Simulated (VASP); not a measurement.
Input of a VASP 6.6.1 run:

The input POSCAR:

```
ZnS
1.0
   -3.8109987816      0.0000000000      0.0000000000
   -1.9054993908     -3.3004217586      0.0000000000
    0.0000000000      0.0000000000     13.9680000000
Zn S
4 4
Direct
    0.3333333333      0.3333333333      0.8066978093
    0.3333333333      0.3333333333      0.3603919674
    0.6666666667      0.6666666667      0.1372390464
    0.6666666667      0.6666666667      0.5835448883
    0.3333333333      0.3333333333      0.0859138746
    0.3333333333      0.3333333333      0.5322197165
    0.6666666667      0.6666666667      0.3090667955
    0.6666666667      0.6666666667      0.7553726375
```

File INCAR.step1:

```
  PREC = Accurate
  ENCUT = 520
  ISMEAR = 0
  SIGMA = 0.05
  LREAL = False
  LASPH = True
  NELM = 80
  NBANDS = 46
  GGA = PE
  ALGO = Normal
  EDIFF = 1E-4
  LWAVE = True
  LCHARG = False
```

File INCAR.step2:

```
  PREC = Accurate
  ENCUT = 520
  EDIFF = 1E-6
  ISMEAR = 0
  SIGMA = 0.05
  LREAL = False
  LASPH = True
  NELM = 80
  ALGO = Normal
  ISIF = 2
  LWAVE = False
  LCHARG = True
  METAGGA = R2SCAN
  LMIXTAU = True
  LELF = True
  LVHAR = True
  NBANDS = 46
  ISTART = 1
```

Contents of KPOINTS:

```
regular mesh
0
Gamma
  7 7 2
```

Potentials or basis: VASP PAW PBE potentials, release 64 (Zn, S).

Launch:

```console
$ cat potpaw_PBE.64/Zn/POTCAR potpaw_PBE.64/S/POTCAR > POTCAR
$ cp INCAR.step1 INCAR
$ mpirun -np 1 vasp_std > vasp.out
$ cp INCAR.step2 INCAR
$ mpirun -np 1 vasp_std > vasp.out
```

(1) Predict the pressure.

(2) Predict the band gap on the k mesh.

(3) What does it give for the largest force?

Answers

(1) -0.9 GPa.

(2) 0.09 eV.

(3) 0.859 eV/Å.

Caveat: the cell differs from its parent crystal (the distance across one plane changed); semilocal functionals underestimate gaps, and a narrow one can read as zero; the PAW data sets were made with another functional, which shifts forces and pressure a little.

Time and hardware: the r2SCAN single point behind this (8 atoms in its input) took 6 min on one MPI rank of Intel Xeon Platinum 8559C (Emerald Rapids). The host was shared, so the time is rough.
